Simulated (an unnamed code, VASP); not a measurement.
# Cr, level by level in two programs

```
Cr
1.0
     2.71400    0.00000    0.00000
    -1.35700    2.35039    0.00000
     0.00000    0.00000    4.41000
Cr
2
Cartesian
  1.3570 0.7835 3.3075
  0.0000 1.5669 1.1025
```

Single points on this cell with VASP 6.6.1 and the unnamed code. Each row is one pair of runs.

| level | spin | k mesh | smearing | VASP's potentials, cutoff | unnamed code's potentials, cutoff | net moment per atom (μB), VASP | net moment per atom (μB), the unnamed code |
| --- | --- | --- | --- | --- | --- | --- | --- |
| PBE | collinear, typed start | 9 × 9 × 5 | fermi-dirac, width 0.05 eV | VASP PAW PBE potentials, release 64 (Cr_sv), 700 eV | unnamed-code PAW, 420 eV | 4.50 | 4.50 |
| B3LYP | collinear, typed start | 6 × 6 × 3 | fermi-dirac, width 0.05 eV | VASP PAW PBE potentials, release 64 (Cr_sv), 520 eV | unnamed-code PAW, 420 eV | 1.49 | 1.49 |
| PBEsol | collinear, zero start | 9 × 9 × 5 | fermi-dirac, width 0.05 eV | VASP PAW PBE potentials, release 64 (Cr_pv), 520 eV | unnamed-code PAW, 420 eV | - | - |
| PBEsol | collinear, typed start | 9 × 9 × 5 | fermi-dirac, width 0.05 eV | VASP PAW PBE potentials, release 64 (Cr_pv), 520 eV | unnamed-code PAW, 420 eV | 0.75 | 0.75 |
| PBEsol+U (Cr d U = 4.0 eV) | collinear, typed start | 11 × 11 × 6 | tetrahedron | VASP PAW PBE potentials, release 64 (Cr_sv), 700 eV | PseudoDojo standard (PBEsol files), 1279 eV | 0.00 | 0.00 |
| PBE | collinear, typed start | 11 × 11 × 6 | gaussian, width 0.019 eV | VASP PAW PBE potentials, release 64 (Cr_pv), 530 eV | unnamed-code PAW, 420 eV | 0.87 | 0.87 |
| PBE | non-collinear, typed start | 8 × 8 × 5 | fermi-dirac, width 0.05 eV | VASP PAW PBE potentials, release 64 (Cr_pv), 520 eV | unnamed-code PAW, 420 eV | 0.98 | 0.94 |

Net moment per atom (μB): the two programs differ by at most 0.034.

VASP's potentials hold 24 valence electrons a cell and the unnamed code's 28 in some rows, so a difference there can come from the potentials and not from the codes.

The k mesh is coarse in some rows, so the values compare programs but aren't converged. Noted on the unnamed code's runs: the magnetic or orbital state may not be the lowest.

Wall times: PBEsol single point in the unnamed code (2 runs), 0.84 to 1.4 s each on 2 threads. Between them, the runs used 1 to 4 threads or MPI ranks of various Arm Neoverse and Intel Xeon processors. The times give a sense of scale, and aren't a controlled comparison. The hosts were shared with other jobs. The unnamed code was a development build.
